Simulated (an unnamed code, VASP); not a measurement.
## Ti4C3: VASP beside the unnamed code

```xyz
7
Lattice="2.7094 1.5643 4.4453 -2.7094 1.5643 4.4453 0.0000 -3.1285 4.4453" Properties=species:S:1:pos:R:3 pbc="T T T"
Ti    0.0000    0.0000    6.6679
Ti    0.0000   -1.5643    2.2226
Ti    1.3547    0.7821    2.2226
Ti   -1.3547    0.7821    2.2226
C     0.0000    1.5643    4.4453
C    -1.3547   -0.7821    4.4453
C     1.3547   -0.7821    4.4453
```

Alike in both runs: task relaxation of cell and atoms; functional PBE; k mesh 4 × 4 × 4; occupations gaussian, width 0.2 eV; no spin polarisation.

```csv
,VASP,unnamed code
version,VASP 6.6.1,unnamed code
potentials or method,"VASP PAW PBE potentials, release 64 (Ti_sv, C), cutoff 600 eV","scalar-relativistic, plane waves, PAW"
valence electrons in the cell,60,60
```

VASP gave:

| Quantity | Value |
| --- | --- |
| gap on the k mesh at the Fermi level, each at its own relaxed structure (eV) | none |
| relaxed volume (Å³/atom) | 11.42 |
| relaxed length of the cell vector where the two differ most in proportion (Å) | 4.307 |

Which values does the unnamed code return?

gap on the k mesh at the Fermi level, each at its own relaxed structure (eV): none; relaxed volume (Å³/atom): 11.43; relaxed length of the cell vector where the two differ most in proportion (Å): 4.309.

A gap of «none» marks a metal or a gap that the smearing closes.

Noted on VASP's run: the volume moved by over 15 %.

Time and hardware:

|  | VASP | unnamed code |
| --- | --- | --- |
| wall time | not given | 25 s |
| run on | 1 core | 1 thread |
| processor | AMD EPYC 7R43 (Zen 3) | AMD EPYC 9R45 (Zen 5) |
| launch command | `mpirun -np 1 vasp_std > vasp.out` | `dft run input.yaml --threads 1 --pin off --max-ram 2560MiB --backend cpu --events-out ev --progress --plain --runs-dir out` |

Each run was timed once on a host shared with other jobs, which can slow it. The unnamed code's time covers its whole relaxation, of 15 steps. The unnamed code was a development build.
